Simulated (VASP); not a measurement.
# Mo (Im-3m) in VASP: settings compared

Mo is run at these levels: PBE+D3(BJ), PBE+D4, PBE; tasks: single point, relaxation of cell and atoms.

Everything below comes from runs of VASP 6.6.1. Logs are shortened: lines on timing, memory, paths and dates and some standing lists are left out, and cuts for length are marked.

## 1. The cell of the first run

The structure is cubic, space group Im-3m (No. 229). Conventional cell: a = 3.132 Å, b = 3.132 Å, c = 3.132 Å, α = 90.00°, β = 90.00°, γ = 90.00°. Within 3.6 Å of Mo (site symmetry m-3m) lie 14 Mo at 2.71 to 3.13 Å.

## 2. Single point, PBE+D3(BJ)

File INCAR:

```
PREC     = Accurate       # precision mode
ENCUT    = 500            # plane-wave cutoff, eV
EDIFF    = 1E-6           # SCF threshold, eV
ISMEAR   = 1              # smearing method
SIGMA    = 0.1            # smearing width, eV
LREAL    = F              # projectors in reciprocal space
LASPH    = T              # aspherical terms in the spheres
NELM     = 120            # most SCF steps
ALGO     = Normal         # electronic algorithm
ISIF     = 2              # what is computed and relaxed
LWAVE    = F              # write WAVECAR
LCHARG   = F              # write CHGCAR
GGA      = PE             # functional
IVDW     = 12             # dispersion correction
NBANDS   = 13             # bands
GGA_COMPAT= F
```

File KPOINTS:

```
Automatic mesh
0
Gamma
  15 15 15
```

File POSCAR:

```
Mo
1.0
   -1.5659218915      1.5659218915      1.5659218915
    1.5659218915     -1.5659218915      1.5659218915
    1.5659218915      1.5659218915     -1.5659218915
Mo
1
Direct
    0.0000000000      0.0000000000      0.0000000000
```

Potentials or basis: VASP PAW PBE potentials, release 64 (Mo_sv).

Run with:

```bash
cat potpaw_PBE.64/Mo_sv/POTCAR > POTCAR
mpirun -np 1 vasp_std > vasp.out
```

OUTCAR:

```text
PREC = Accurate
   ENCUT = 500
   EDIFF = 1E-6
   ISMEAR = 1
   LREAL = F
   LASPH = T
   NELM = 120
   ISIF = 2
   GGA = PE
   IVDW = 12
 IVDW          = 12

 ion  position               nearest neighbor table
   1  0.000  0.000  0.000-

  LATTYP: Found a body centered cubic cell.
 ALAT       =     3.1318437830

  Lattice vectors:

 A1 = (  -1.5659218915,   1.5659218915,   1.5659218915)
 A2 = (   1.5659218915,  -1.5659218915,   1.5659218915)
 A3 = (   1.5659218915,   1.5659218915,  -1.5659218915)

Analysis of symmetry for initial positions (statically):
=====================================================================
 Subroutine PRICEL returns:
 Original cell was already a primitive cell.

 Routine SETGRP: Setting up the symmetry group for a
 body centered cubic supercell.

 Subroutine GETGRP returns: Found 48 space group operations
 (whereof 48 operations were pure point group operations)
 out of a pool of 48 trial point group operations.

The static configuration has the point symmetry O_h .

Analysis of symmetry for dynamics (positions and initial velocities):
=====================================================================
 Subroutine PRICEL returns:
 Original cell was already a primitive cell.

 Routine SETGRP: Setting up the symmetry group for a
 body centered cubic supercell.

 Subroutine GETGRP returns: Found 48 space group operations
 (whereof 48 operations were pure point group operations)
 out of a pool of 48 trial point group operations.

The dynamic configuration has the point symmetry O_h .

 Subroutine INISYM returns: Found 48 space group operations
 (whereof 48 operations are pure point group operations),
 and found     1 'primitive' translations

----------------------------------------------------------------------------------------

                                     Primitive cell

  volume of cell :      15.3593

  direct lattice vectors                    reciprocal lattice vectors
    -1.565921891  1.565921891  1.565921891     0.000000000  0.319300728  0.319300728
     1.565921891 -1.565921891  1.565921891     0.319300728  0.000000000  0.319300728
     1.565921891  1.565921891 -1.565921891     0.319300728  0.319300728  0.000000000

  length of vectors
     2.712256277  2.712256277  2.712256277     0.451559420  0.451559420  0.451559420

  position of ions in fractional coordinates (direct lattice)
     0.000000000  0.000000000  0.000000000

  ion indices of the primitive-cell ions
   primitive index   ion index
                 1           1

----------------------------------------------------------------------------------------

 KPOINTS: Automatic mesh

Automatic generation of k-mesh.
 Grid dimensions read from file:
 generate k-points for:   15   15   15

 Generating k-lattice:

  Cartesian coordinates                     Fractional coordinates (reciprocal lattice)
     0.000000000  0.021286715  0.021286715     0.066666667  0.000000000  0.000000000
     0.021286715  0.000000000  0.021286715     0.000000000  0.066666667  0.000000000
     0.021286715  0.021286715  0.000000000     0.000000000  0.000000000  0.066666667

  Length of vectors
     0.030103961  0.030103961  0.030103961

  Shift w.r.t. Gamma in fractional coordinates (k-lattice)
     0.000000000  0.000000000  0.000000000

 Subroutine IBZKPT returns following result:
 ===========================================

 Found    120 irreducible k-points:

 Following reciprocal coordinates:
            Coordinates               Weight
  0.000000  0.000000  0.000000      1.000000
  0.066667  0.000000  0.000000     12.000000
  0.133333  0.000000  0.000000     12.000000
  0.200000  0.000000  0.000000     12.000000
  0.266667  0.000000  0.000000     12.000000
  0.333333  0.000000  0.000000     12.000000
[... 16 lines left out ...]
  0.333333  0.200000 -0.000000     48.000000
  0.400000  0.200000 -0.000000     24.000000
 [... further k-points ...]
   k-points           NKPTS =    120   k-points in BZ     NKDIM =    120   number of bands    NBANDS=     13
   number of dos      NEDOS =    301   number of ions     NIONS =      1
   total plane-waves  NPLWV =   8000
   dimension x,y,z NGX =    20 NGY =   20 NGZ =   20
   dimension x,y,z NGXF=    40 NGYF=   40 NGZF=   40
   ions per type =               1
   NGX,Y,Z   is equivalent  to a cutoff of  12.26, 12.26, 12.26 a.u.
   NGXF,Y,Z  is equivalent  to a cutoff of  24.52, 24.52, 24.52 a.u.
 SYSTEM =  unknown system
   PREC   = accura    normal or accurate (medium, high low for compatibility)
   ISTART =      0    job   : 0-new  1-cont  2-samecut
   ICHARG =      2    charge: 1-file 2-atom 10-const
   ISPIN  =      1    spin polarized calculation?
   LNONCOLLINEAR =      F non collinear calculations
   LSORBIT =      F    spin-orbit coupling
   LASPH  =      T    aspherical Exc in radial PAW
   ENCUT  =  500.0 eV  36.75 Ry    6.06 a.u.   4.95  4.95  4.95*2*pi/ulx,y,z
   NELM   =    120;   NELMIN=  2; NELMDL= -5     # of ELM steps
   EDIFF  = 0.1E-05   stopping-criterion for ELM
   LREAL  =      F    real-space projection
   EDIFFG = 0.1E-04   stopping-criterion for IOM
   NSW    =      0    number of steps for IOM
   IBRION =     -1    ionic relax: 0-MD 1-quasi-New 2-CG
   NFREE  =      0    steps in history (QN), initial steepest desc. (CG)
   ISIF   =      2    stress and relaxation
   ISYM   =      2    0-nonsym 1-usesym 2-fastsym
   POTIM  = 0.5000    time-step for ionic-motion
   TEBEG  =    0.0;   TEEND  =   0.0 temperature during run
   PSTRESS=    0.0 pullay stress
   NELECT =      14.0000    total number of electrons
   NUPDOWN=      -1.0000    fix difference up-down
   EMIN   =  10.00;   EMAX   =-10.00  energy-range for DOS
   EFERMI =   0.00;   METHOD = LEGACY
   ISMEAR =     1;   SIGMA  =   0.10  broadening in eV -4-tet -1-fermi 0-gaus
   EFERMI_NEDOS =   21; number of points for ismear=-14 and -15
   IALGO  =     38    algorithm
   IMIX   =      4    mixing-type and parameters
     AMIX     =   0.40;   BMIX     =  1.00
     AMIX_MAG =   1.60;   BMIX_MAG =  1.00
  volume/ion in A,a.u.               =      15.36       103.65
  Fermi-wavevector in a.u.,A,eV,Ry     =   1.587306  2.999574 34.280442  2.519541
  Thomas-Fermi vector in A             =   2.686484
   LORBIT       =      0    0 simple, 1 ext, 2 COOP (PROOUT), +10 PAW based schemes
   GGA     = PE    functional components
   LHFCALC =     F    Hartree Fock is set to
   AEXX    =    0.0000 exact exchange contribution
   IVDW    =    12    specifies the selected vdW correction
   LEPSILON=     F    determine dielectric tensor
   LRPA    =     F    only Hartree local field effects (RPA)
 non-spin polarized calculation
 Methfessel and Paxton  Order N= 1 SIGMA  =   0.10
  energy-cutoff  :      500.00
  volume of cell :       15.36
 maximum number of plane-waves:       402
   NGX =  9   NGY =  9   NGZ =  9

 number of electron      13.9999998 magnetization

 Free energy of the ion-electron system (eV)
  ---------------------------------------------------
  ext. energy  EPLUGINS =         0.00000000
  ---------------------------------------------------
  free energy    TOTEN  =       -10.92013919 eV

  energy without entropy =      -10.91948826  energy(sigma->0) =      -10.91992221

 E-fermi :  12.8104     XC(G=0): -13.4917

 val. band max:       12.7770095415   @ k =  -0.2667   0.3333   0.1333
 cond. band min:      12.8330014054   @ k =   0.1333   0.0667   0.0000
 fundamental gap:      0.0559918638
 Fermi energy:        12.8103872881

 k-point     1 :       0.0000    0.0000    0.0000
  band No.  band energies     occupation
      1     -48.4158      2.00000
      2     -21.6396      2.00000
      3     -21.6396      2.00000
      4     -21.6396      2.00000
      5       5.5857      2.00000
      6      11.4749      2.00000
      7      11.4749      2.00000
      8      11.4749      2.00000
      9      14.5665     -0.00000
     10      14.5665     -0.00000
     11      27.7371      0.00000
     12      27.7371      0.00000
     13      27.7371      0.00000

 k-point     2 :       0.0667    0.0000    0.0000
  band No.  band energies     occupation
      1     -48.4038      2.00000
      2     -21.7083      2.00000
      3     -21.6607      2.00000
      4     -21.6402      2.00000
      5       5.7862      2.00000
      6      11.3610      2.00000
      7      11.4555      2.00000
      8      11.6637      2.00000
      9      14.3990     -0.00000
     10      14.5693     -0.00000
     11      27.8886      0.00000
     12      28.0757      0.00000
     13      28.1398      0.00000

 k-point     3 :       0.1333    0.0000    0.0000
  band No.  band energies     occupation
      1     -48.3698      2.00000
      2     -21.8996      2.00000
      3     -21.7199      2.00000
      4     -21.6417      2.00000
      5       6.3427      2.00000
      6      11.0548      2.00000
      7      11.3655      2.00000
      8      12.2191      2.00000
      9      14.0827     -0.00000
     10      14.5884     -0.00000
     11      28.2065      0.00000
     12      29.0511      0.00000
     13      29.0534      0.00000
[... 305 lines left out ...]
 k-point    23 :       0.3333    0.2000   -0.0000
  band No.  band energies     occupation
      1     -48.1197      2.00000
      2     -22.9172      2.00000
      3     -22.2866      2.00000
      4     -21.7890      2.00000
      5       8.5317      2.00000
      6       9.7537      2.00000
      7      11.7075      2.00000
      8      14.3790     -0.00000
      9      15.5469      0.00000
     10      19.8182      0.00000
     11      24.4528      0.00000
     12      26.3171      0.00000
     13      29.5491      0.00000

 k-point    24 :       0.4000    0.2000   -0.0000
  band No.  band energies     occupation
      1     -48.1095      2.00000
      2     -22.9416      2.00000
      3     -22.3265      2.00000
      4     -21.7921      2.00000
      5       8.4643      2.00000
      6       9.7304      2.00000
      7      11.9108      2.00000
      8      14.4674     -0.00000
      9      15.6717      0.00000
     10      20.5226      0.00000
     11      23.7935      0.00000
     12      25.8795      0.00000
     13      29.3655      0.00000

 [... further k-points ...]

------------------------ aborting loop because EDIFF is reached ----------------------------------------

 Edisp (eV)   -0.72708

 E8    (eV) :    -0.3427

  FORCE on cell =-STRESS in cart. coord.  units (eV):
  Direction    XX          YY          ZZ          XY          YZ          ZX
  --------------------------------------------------------------------------------------
  -------------------------------------------------------------------------------------
  Total       0.05860     0.05860     0.05860    -0.00000     0.00000    -0.00000
  in kB       6.11307     6.11307     6.11307    -0.00000     0.00000    -0.00000
  external pressure =        6.11 kB  Pullay stress =        0.00 kB

 VOLUME and BASIS-vectors are now :
 -----------------------------------------------------------------------------
  energy-cutoff  :      500.00
  volume of cell :       15.36
      direct lattice vectors                 reciprocal lattice vectors
    -1.565921891  1.565921891  1.565921891     0.000000000  0.319300728  0.319300728
     1.565921891 -1.565921891  1.565921891     0.319300728  0.000000000  0.319300728
     1.565921891  1.565921891 -1.565921891     0.319300728  0.319300728  0.000000000

 POSITION                                       TOTAL-FORCE (eV/Angst)
 -----------------------------------------------------------------------------------
      0.00000      0.00000      0.00000         0.000000      0.000000      0.000000
 -----------------------------------------------------------------------------------
    total drift:                                0.000000      0.000000      0.000000

  FREE ENERGIE OF THE ION-ELECTRON SYSTEM (eV)
  ---------------------------------------------------
  free  energy   TOTEN  =       -11.6472212461 eV

  energy  without entropy=      -11.6465703157  energy(sigma->0) =      -11.64700427
```

Run time: 9.9 s. Hardware: 1 thread of Intel Xeon 8259CL, shared host; peak memory 0.15 GiB.

What came out:

```
Free energy                : -11.6472 eV
Pressure                   : 0.6 GPa
Band gap on the k mesh     : zero (bands 7 and 8 overlap by 5.18 eV)
Dispersion energy per atom : -0.727 eV
```

## 3. Single point, PBE+D4

This run uses another cell than the first one, of 15.46 Å³/atom.

File INCAR:

```
PREC = Accurate ; ENCUT = 500
EDIFF = 1E-6 ; ISMEAR = 1
SIGMA = 0.1 ; LREAL = False
LASPH = True ; NELM = 120
ALGO = Normal ; ISIF = 2
LWAVE = False ; LCHARG = False
GGA = PE ; IVDW = 13
NBANDS = 13 ; GGA_COMPAT = False
```

File KPOINTS:

```
regular mesh
0
Gamma
  15 15 15
```

File POSCAR:

```
Mo
1.0
   -1.5694439159      1.5694439159      1.5694439159
    1.5694439159     -1.5694439159      1.5694439159
    1.5694439159      1.5694439159     -1.5694439159
Mo
1
Direct
    0.0000000000      0.0000000000      0.0000000000
```

Potentials or basis: VASP PAW PBE potentials, release 64 (Mo_sv).

Run with:

```bash
cat potpaw_PBE.64/Mo_sv/POTCAR > POTCAR
mpirun -np 1 vasp_std > vasp.out
```

It took 9.6 s on 1 thread of Intel Xeon 8259CL, shared host; peak memory 0.14 GiB.

It converged, with:

| Property | Result |
| --- | --- |
| Free energy | -11.5404 eV |
| Pressure | 0.5 GPa |
| Band gap on the k mesh | zero (bands 7 and 8 overlap by 5.13 eV) |
| Dispersion energy per atom | -0.615 eV |

Levels at points of the mesh, in eV from the Fermi level:
```csv
k point,band 4,band 5,band 6,band 7,band 8,band 9,band 10,band 11
"(0.00, 0.00, 0.00)",-34.47,-7.20,-1.32,-1.32,-1.32,1.74,1.74,14.92
```

[end of part 1 of 2]

The gap in the log of VASP goes by the Fermi energy; the results here count the filled bands.